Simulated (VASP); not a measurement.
# Si18N24O (a cell with a defect): single point with r2SCAN

System: Si18N24O (a cell with a defect).

```xyz
43
Lattice="7.6634 0.0000 0.0000 -3.8317 6.6367 0.0000 0.0000 0.0000 8.7784" Properties=species:S:1:pos:R:3 pbc="T T T"
Si   -1.4331    5.5334    2.2164
Si    2.2152    1.5483    0.7364
Si    4.0255    3.9696    0.7811
Si   -0.2375    2.6971    2.1972
Si    1.5212    5.0539    2.1637
Si    5.2000    1.1450    0.7463
Si   -1.2839    5.4850    5.1355
Si    2.2485    1.6535    3.6694
Si    3.9447    4.2613    3.7622
Si   -0.2031    2.7972    5.1235
Si    1.8987    5.2479    4.9734
Si    5.1829    1.2405    3.6779
Si   -1.3712    5.4894    8.0578
Si    2.2189    1.5485    6.5859
Si    4.1209    3.9484    6.6028
Si   -0.2270    2.6995    8.0460
Si    1.6209    5.0985    7.9859
Si    5.2046    1.1819    6.5790
N    -0.0982    4.4338    2.1056
N     3.8233    2.2264    0.7577
N     4.7920    4.5550    2.2193
N    -1.4002    6.4628    0.7257
N     2.4135    4.6492    0.6955
N     1.3279    1.9247    2.1670
N    -1.0509    2.1869    0.7265
N     5.2427    0.1944    2.2155
N     0.1326    4.5008    5.1393
N     3.8444    2.3322    3.6737
N     5.1066    4.2470    5.2078
N    -1.3823    6.4930    3.6726
N     2.1540    4.2064    3.4957
N     1.3667    1.9882    5.1498
N    -1.0188    2.2270    3.6620
N     5.1136    0.2742    5.1273
N     0.0085    4.4275    8.0279
N     3.8227    2.2300    6.6491
N     4.8843    4.4454    8.1089
N    -1.4152    6.4538    6.6123
N     2.5196    4.6692    6.5758
N     1.3715    1.9967    8.0559
N    -1.0118    2.1856    6.5933
N     5.2458    0.2040    8.0432
O    -0.3681   -0.8083    4.4113
```

```yaml
Program: VASP 6.6.1
Task: single point
Functional: r2SCAN
Potentials_or_basis: VASP PAW PBE potentials, release 64 (Si, N, O)
Cutoff: 580 eV
k_mesh: 1 × 1 × 1, shifted
Occupations: fermi-dirac, width 0.01 eV
Spin: no spin polarisation
Dipole_correction: no
Charge: -2
Further_INCAR_settings: LREAL = Auto; ALGO = Normal; EDIFF = 1e-06; NBANDS = 126; ISYM = -1; NELECT = 200.0
```

| Property | Result |
| --- | --- |
| Largest force | 0.417 eV/Å |

Forces in eV/Å, atoms in the order of the input:
```
Si  -0.028 -0.058 -0.016
Si  -0.012 -0.065  0.011
Si  -0.039  0.020  0.000
Si   0.007 -0.032  0.006
Si  -0.033 -0.081  0.038
Si   0.063  0.058 -0.016
Si  -0.017 -0.062  0.019
Si  -0.006 -0.087  0.030
Si   0.002  0.060 -0.055
Si   0.106 -0.082 -0.009
Si   0.027  0.074  0.017
Si   0.032  0.066  0.074
Si  -0.045 -0.030  0.007
Si  -0.008 -0.040 -0.013
Si  -0.013 -0.041  0.007
Si   0.052 -0.029 -0.020
Si  -0.006  0.045  0.007
Si   0.011  0.020 -0.046
N    0.029  0.010  0.041
N   -0.015 -0.015  0.000
N   -0.007  0.012 -0.011
N   -0.005 -0.029 -0.003
N   -0.034  0.014 -0.011
N    0.067  0.063 -0.015
N    0.022  0.019 -0.002
N   -0.019  0.037 -0.031
N   -0.192 -0.050 -0.013
N   -0.046 -0.172  0.000
N   -0.162  0.153  0.062
N    0.010 -0.103 -0.025
N    0.114  0.401 -0.012
N    0.090  0.025  0.002
N    0.024  0.046 -0.030
N    0.120  0.094 -0.016
N   -0.011  0.003  0.004
N    0.018 -0.012 -0.021
N   -0.017 -0.005 -0.015
N    0.022 -0.044  0.010
N    0.018  0.024  0.016
N    0.041 -0.011  0.017
N    0.006  0.054  0.032
N   -0.014  0.042  0.007
O   -0.151 -0.292 -0.027
```

Levels at points of the mesh, in eV from the Fermi level:
```
           k point  band 98  band 99  band 100  band 101  band 102  band 103
(0.25, 0.25, 0.25)    -1.12    -0.94     -0.31      4.27      4.44      4.63
```

It took 5.3 min on 1 thread of AMD EPYC 9R45 96-Core Processor (Zen 5), on a shared host, peak memory 0.6 GiB.

Caveat: the cell carries a net charge on a neutralising background, which shifts energy and pressure; the cell is charged against a uniform background, so pressure and absolute levels hang on convention; the PAW data sets were made with another functional, which shifts forces and pressure a little.
